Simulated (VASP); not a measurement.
# S (P4_2/mnm) in VASP: notebook

The runs below take S through single point, with PBE, PBE+D4.

Everything below comes from runs of VASP 6.6.1. Logs are shortened: lines on timing, memory, paths and dates and some standing lists are left out, and cuts for length are marked.

### 1 The cell of the first run

Symmetry: P4_2/mnm, No. 136, tetragonal system. Conventional cell: a = 5.678 Å, b = 5.678 Å, c = 2.950 Å, α = 90.00°, β = 90.00°, γ = 90.00°. S (site symmetry m2m) has 1 S at 1.87 Å within 2.5 Å.

### 2 Single point, PBE

File INCAR:

```
SYSTEM = S
  PREC = Accurate
  ENCUT = 500
  EDIFF = 1E-6
  ISMEAR = 0
  SIGMA = 0.1
  LREAL = .False.
  LASPH = .True.
  NELM = 120
  ALGO = Normal
  ISIF = 2
  LWAVE = .False.
  LCHARG = .False.
  GGA = PE
  ISYM = 0
  NBANDS = 20
  GGA_COMPAT = .False.
```

File KPOINTS:

```
Automatic mesh
0
Gamma
  4 3 2
  0 0 0
```

File POSCAR:

```
S
1.0
    5.6780537900      0.0000000000      0.0000000000
    0.0000000000      5.6780537900      0.0000000000
    0.0000000000      0.0000000000      2.9496155800
S
4
Direct
    0.8833913800      0.8833913800      0.5000000000
    0.1166086200      0.1166086200      0.5000000000
    0.3833913800      0.6166086200      0.0000000000
    0.6166086200      0.3833913800      0.0000000000
```

Potentials or basis: VASP PAW PBE potentials, release 64 (S).

Started as:

```bash
cat potpaw_PBE.64/S/POTCAR > POTCAR
mpirun -np 1 vasp_std > vasp.out
```

OUTCAR:

```text
SYSTEM = S
   PREC = Accurate
   ENCUT = 500
   EDIFF = 1E-6
   ISMEAR = 0
   LREAL = .False.
   LASPH = .True.
   NELM = 120
   ISIF = 2
   GGA = PE
   ISYM = 0

 ion  position               nearest neighbor table
   1  0.883  0.883  0.500-   2 1.87
   2  0.117  0.117  0.500-   1 1.87
   3  0.383  0.617  0.000-   4 1.87
   4  0.617  0.383  0.000-   3 1.87

IMPORTANT INFORMATION: All symmetrisations will be switched off!
NOSYMM: (Re-)initialisation of all symmetry stuff for point group C_1.

----------------------------------------------------------------------------------------

                                     Primitive cell

  volume of cell :      95.0965

  direct lattice vectors                    reciprocal lattice vectors
     5.678053790  0.000000000  0.000000000     0.176116683  0.000000000  0.000000000
     0.000000000  5.678053790  0.000000000     0.000000000  0.176116683  0.000000000
     0.000000000  0.000000000  2.949615580     0.000000000  0.000000000  0.339027230

  length of vectors
     5.678053790  5.678053790  2.949615580     0.176116683  0.176116683  0.339027230

  position of ions in fractional coordinates (direct lattice)
     0.883391380  0.883391380  0.500000000
     0.116608620  0.116608620  0.500000000
     0.383391380  0.616608620  0.000000000
     0.616608620  0.383391380  0.000000000

  ion indices of the primitive-cell ions
   primitive index   ion index
                 1           1
                 2           2
                 3           3
                 4           4

----------------------------------------------------------------------------------------

 KPOINTS: Automatic mesh

Automatic generation of k-mesh.
 Grid dimensions read from file:
 generate k-points for:    4    3    2

 Generating k-lattice:

  Cartesian coordinates                     Fractional coordinates (reciprocal lattice)
     0.044029171  0.000000000  0.000000000     0.250000000  0.000000000  0.000000000
     0.000000000  0.058705561  0.000000000     0.000000000  0.333333333  0.000000000
     0.000000000  0.000000000  0.169513615     0.000000000  0.000000000  0.500000000

  Length of vectors
     0.044029171  0.058705561  0.169513615

  Shift w.r.t. Gamma in fractional coordinates (k-lattice)
     0.000000000  0.000000000  0.000000000

 -----------------------------------------------------------------------------
|                                                                             |
|           W    W    AA    RRRRR   N    N  II  N    N   GGGG   !!!           |
|           W    W   A  A   R    R  NN   N  II  NN   N  G    G  !!!           |
|           W    W  A    A  R    R  N N  N  II  N N  N  G       !!!           |
|           W WW W  AAAAAA  RRRRR   N  N N  II  N  N N  G  GGG   !            |
|           WW  WW  A    A  R   R   N   NN  II  N   NN  G    G                |
|           W    W  A    A  R    R  N    N  II  N    N   GGGG   !!!           |
|                                                                             |
|     Your reciprocal lattice and k-lattice belong to different lattice       |
|     classes:                                                                |
|                                                                             |
|        The reciprocal lattice is simple tetragonal,                         |
|        whereas your k-lattice is simple orthorhombic.                       |
|                                                                             |
|     Results are often still useful ...                                      |
|                                                                             |
 -----------------------------------------------------------------------------

 WARNING: IBZKPT: internal override: KBLOWUP is changed to .FALSE.
      ... skipping the blow-up phase ...

 Subroutine IBZKPT returns following result:
 ===========================================

 Found     14 irreducible k-points:

 Following reciprocal coordinates:
            Coordinates               Weight
  0.000000  0.000000  0.000000      1.000000
  0.250000  0.000000  0.000000      2.000000
  0.500000  0.000000  0.000000      1.000000
  0.000000  0.333333  0.000000      2.000000
  0.250000  0.333333  0.000000      2.000000
  0.500000  0.333333  0.000000      2.000000
 -0.250000  0.333333  0.000000      2.000000
  0.000000  0.000000  0.500000      1.000000
  0.250000  0.000000  0.500000      2.000000
  0.500000  0.000000  0.500000      1.000000
  0.000000  0.333333  0.500000      2.000000
  0.250000  0.333333  0.500000      2.000000
  0.500000  0.333333  0.500000      2.000000
 -0.250000  0.333333  0.500000      2.000000
   k-points           NKPTS =     14   k-points in BZ     NKDIM =     14   number of bands    NBANDS=     20
   number of dos      NEDOS =    301   number of ions     NIONS =      4
   total plane-waves  NPLWV =  42336
   dimension x,y,z NGX =    42 NGY =   42 NGZ =   24
   dimension x,y,z NGXF=    84 NGYF=   84 NGZF=   48
   ions per type =               4
   NGX,Y,Z   is equivalent  to a cutoff of  12.30, 12.30, 13.53 a.u.
   NGXF,Y,Z  is equivalent  to a cutoff of  24.59, 24.59, 27.05 a.u.
 SYSTEM =  S
   PREC   = accura    normal or accurate (medium, high low for compatibility)
   ISTART =      0    job   : 0-new  1-cont  2-samecut
   ICHARG =      2    charge: 1-file 2-atom 10-const
   ISPIN  =      1    spin polarized calculation?
   LNONCOLLINEAR =      F non collinear calculations
   LSORBIT =      F    spin-orbit coupling
   LASPH  =      T    aspherical Exc in radial PAW
   ENCUT  =  500.0 eV  36.75 Ry    6.06 a.u.  10.35 10.35  5.38*2*pi/ulx,y,z
   NELM   =    120;   NELMIN=  2; NELMDL= -5     # of ELM steps
   EDIFF  = 0.1E-05   stopping-criterion for ELM
   LREAL  =      F    real-space projection
   EDIFFG = 0.1E-04   stopping-criterion for IOM
   NSW    =      0    number of steps for IOM
   IBRION =     -1    ionic relax: 0-MD 1-quasi-New 2-CG
   NFREE  =      0    steps in history (QN), initial steepest desc. (CG)
   ISIF   =      2    stress and relaxation
   ISYM   =      0    0-nonsym 1-usesym 2-fastsym
   POTIM  = 0.5000    time-step for ionic-motion
   TEBEG  =    0.0;   TEEND  =   0.0 temperature during run
   PSTRESS=    0.0 pullay stress
   NELECT =      24.0000    total number of electrons
   NUPDOWN=      -1.0000    fix difference up-down
   EMIN   =  10.00;   EMAX   =-10.00  energy-range for DOS
   EFERMI =   0.00;   METHOD = LEGACY
   ISMEAR =     0;   SIGMA  =   0.10  broadening in eV -4-tet -1-fermi 0-gaus
   EFERMI_NEDOS =   21; number of points for ismear=-14 and -15
   IALGO  =     38    algorithm
   IMIX   =      4    mixing-type and parameters
     AMIX     =   0.40;   BMIX     =  1.00
     AMIX_MAG =   1.60;   BMIX_MAG =  1.00
  volume/ion in A,a.u.               =      23.77       160.44
  Fermi-wavevector in a.u.,A,eV,Ry     =   1.034563  1.955041 14.562607  1.070321
  Thomas-Fermi vector in A             =   2.168865
   LORBIT       =      0    0 simple, 1 ext, 2 COOP (PROOUT), +10 PAW based schemes
   GGA     = PE    functional components
   LHFCALC =     F    Hartree Fock is set to
   AEXX    =    0.0000 exact exchange contribution
   IVDW    =     0    specifies the selected vdW correction
   LEPSILON=     F    determine dielectric tensor
   LRPA    =     F    only Hartree local field effects (RPA)
 non-spin polarized calculation
 Gauss-broadening in eV      SIGMA  =   0.10
  energy-cutoff  :      500.00
  volume of cell :       95.10
 maximum number of plane-waves:      2428
 NGX is ok and might be reduce to    42

 number of electron      23.9999999 magnetization

 Free energy of the ion-electron system (eV)
  ---------------------------------------------------
  ext. energy  EPLUGINS =         0.00000000
  ---------------------------------------------------
  free energy    TOTEN  =       -15.24966667 eV

  energy without entropy =      -15.23604784  energy(sigma->0) =      -15.24285726

 E-fermi :   3.3273     XC(G=0):  -8.7717

 val. band max:        3.2470682628   @ k =   0.0000   0.3333   0.0000
 cond. band min:       3.3652791198   @ k =   0.2500   0.0000   0.5000
 fundamental gap:      0.1182108570
 Fermi energy:         3.3272897846

 k-point     1 :       0.0000    0.0000    0.0000
  band No.  band energies     occupation
      1     -13.4654      2.00000
      2     -12.9018      2.00000
      3      -7.6651      2.00000
      4      -7.6649      2.00000
      5      -2.3132      2.00000
      6      -1.8594      2.00000
[... 12 lines left out ...]
     19      10.9291      0.00000
     20      11.3795      0.00000

 k-point     2 :       0.2500    0.0000    0.0000
  band No.  band energies     occupation
      1     -13.3875      2.00000
      2     -12.9892      2.00000
      3      -7.6553      2.00000
      4      -7.6518      2.00000
      5      -2.6805      2.00000
      6      -2.4415      2.00000
[... 12 lines left out ...]
     19      11.2236      0.00000
     20      11.4146      0.00000

 k-point     3 :       0.5000    0.0000    0.0000
  band No.  band energies     occupation
      1     -13.1931      2.00000
      2     -13.1930      2.00000
      3      -7.6416      2.00000
      4      -7.6415      2.00000
      5      -2.8445      2.00000
      6      -2.8444      2.00000
[... 12 lines left out ...]
     19      10.8831      0.00000
     20      10.8831      0.00000

 k-point     4 :       0.0000    0.3333    0.0000
  band No.  band energies     occupation
      1     -13.3315      2.00000
      2     -13.0499      2.00000
      3      -7.6496      2.00000
      4      -7.6456      2.00000
      5      -2.7944      2.00000
      6      -2.6326      2.00000
[... 199 lines left out ...]
 k-point    13 :       0.5000    0.3333    0.5000
  band No.  band energies     occupation
      1     -12.1536      2.00000
      2     -12.1536      2.00000
      3      -6.3737      2.00000
      4      -6.3737      2.00000
      5      -2.9714      2.00000
      6      -2.9714      2.00000
[... 12 lines left out ...]
     19      10.7160      0.00000
     20      10.7160      0.00000

 k-point    14 :      -0.2500    0.3333    0.5000
  band No.  band energies     occupation
      1     -12.1574      2.00000
      2     -12.1571      2.00000
      3      -6.3743      2.00000
      4      -6.3516      2.00000
      5      -3.0591      2.00000
      6      -2.8256      2.00000
[... 12 lines left out ...]
     19      10.5441      0.00000
     20      11.1833      0.00000

------------------------ aborting loop because EDIFF is reached ----------------------------------------

  FORCE on cell =-STRESS in cart. coord.  units (eV):
  Direction    XX          YY          ZZ          XY          YZ          ZX
  --------------------------------------------------------------------------------------
  -------------------------------------------------------------------------------------
  Total        1.8095886      1.9748464      2.3706712     -0.0000963      0.0000012     -0.0000010
  in kB       30.4877941     33.2720444     39.9408665     -0.0016217      0.0000198     -0.0000161
  external PRESSURE =      34.5669016 kB  Pullay stress =       0.0000000 kB

 VOLUME and BASIS-vectors are now :
 -----------------------------------------------------------------------------
  energy-cutoff  :      500.00
  volume of cell :       95.10
      direct lattice vectors                 reciprocal lattice vectors
     5.678053790  0.000000000  0.000000000     0.176116683  0.000000000  0.000000000
     0.000000000  5.678053790  0.000000000     0.000000000  0.176116683  0.000000000
     0.000000000  0.000000000  2.949615580     0.000000000  0.000000000  0.339027230

 POSITION                                       TOTAL-FORCE (eV/Angst)
 -----------------------------------------------------------------------------------
      5.01594      5.01594      1.47481        -0.134966     -0.100355     -0.000001
      0.66211      0.66211      1.47481         0.134969      0.100345      0.000000
      2.17692      3.50114      0.00000        -0.135074      0.100464      0.000001
      3.50114      2.17692      0.00000         0.135071     -0.100453      0.000000
 -----------------------------------------------------------------------------------
    total drift:                               -0.000003      0.000008     -0.000000

  FREE ENERGIE OF THE ION-ELECTRON SYSTEM (eV)
  ---------------------------------------------------
  free  energy   TOTEN  =       -15.2496666694 eV

  energy  without entropy=      -15.2360478423  energy(sigma->0) =      -15.24285726
```

It took 18 s on 1 thread of Intel Xeon Platinum 8259CL at 2.50GHz (Skylake/Cascade Lake), shared host; peak memory 0.19 GiB.

What came out:

* Free energy: -15.2497 eV
* Pressure: 3.5 GPa
* Largest force: 0.168 eV/Å
* Band gap on the k mesh: zero (bands 12 and 13 overlap by 0.84 eV)

Forces in eV/Å, atoms in the order of the input:
```
S   -0.135 -0.100  0.000
S    0.135  0.100  0.000
S   -0.135  0.100  0.000
S    0.135 -0.100  0.000
```

Levels at points of the mesh, in eV from the Fermi level:
```
           k point  band 8  band 9  band 10  band 11  band 12  band 13  band 14  band 15  band 16  band 17
(0.00, 0.00, 0.00)   -4.54   -2.60    -1.37    -0.88     0.71     2.53     2.53     4.52     4.52     5.86
(0.50, 0.00, 0.00)   -3.56   -1.14    -1.14    -0.90    -0.90     2.54     2.54     3.22     3.22     7.17
(0.00, 0.00, 0.50)   -4.15   -3.73    -3.73    -2.06    -2.06    -0.14    -0.14     3.86     3.86     5.47
(0.50, 0.00, 0.50)   -4.44   -3.49    -3.49    -2.48    -2.48     0.23     0.23     5.12     5.12     6.35
```

Caveat: the k points lie up to 1.07 Å⁻¹ apart, too coarse for converged energies and pressures of a metal; this functional lacks dispersion, which holds the molecules together, so the pressure and a relaxed volume are unreliable.

### 3 Single point, PBE+D4

File INCAR:

```
SYSTEM = S
PREC = Accurate ; ENCUT = 500
EDIFF = 1E-6 ; ISMEAR = -1
SIGMA = 0.1 ; LREAL = .FALSE.
LASPH = .TRUE. ; NELM = 120
ALGO = Normal ; ISIF = 2
LWAVE = .FALSE. ; LCHARG = .TRUE.
GGA = PE ; IVDW = 13
LELF = .TRUE. ; LVHAR = .TRUE.
NBANDS = 20 ; GGA_COMPAT = .FALSE.
```

File KPOINTS:

```
regular mesh
0
G
  4 4 6
  0 0 0
```

POSCAR is that of step 2.

Potentials or basis: VASP PAW PBE potentials, release 64 (S).

Started as:

```bash
cat potpaw_PBE.64/S/POTCAR > POTCAR
mpirun -np 1 vasp_std > vasp.out
```

Wall time 32 s (1 thread of Intel Xeon Platinum 8259CL at 2.50GHz (Skylake/Cascade Lake), shared host); peak memory 0.19 GiB.

The run converged. Its results:

* Free energy: -16.3650 eV
* Pressure: 0.1 GPa
* Largest force: 0.587 eV/Å
* Band gap on the k mesh: zero (bands 12 and 13 overlap by 1.98 eV)
* Dispersion energy per atom: -0.271 eV

Forces on the atoms (eV/Å):
```
S   -0.415 -0.415  0.000
S    0.415  0.415  0.000
S   -0.415  0.415  0.000
S    0.415 -0.415  0.000
```

Stress tensor (GPa, compression positive):
```
 0.68  0.00  0.00
 0.00  0.68  0.00
 0.00  0.00 -1.19
```

Levels at points of the mesh, in eV from the Fermi level:
```
           k point  band 10  band 11  band 12  band 13  band 14  band 15
(0.00, 0.00, 0.00)    -1.25    -0.76     0.84     2.66     2.66     4.66
(0.50, 0.00, 0.00)    -1.01    -0.75    -0.75     2.67     2.67     3.36
(0.50, 0.50, 0.00)    -1.00    -0.47    -0.47     2.62     2.62     4.42
(0.00, 0.00, 0.50)    -3.60    -1.92    -1.92     0.01     0.01     4.00
(0.50, 0.00, 0.50)    -3.36    -2.34    -2.34     0.36     0.36     5.26
(0.50, 0.50, 0.50)    -4.00    -1.62    -1.62     0.55     0.55     4.04
```

(Part 1 of 2 ends here.)

The gap in the log of VASP goes by the Fermi energy; the results here count the filled bands.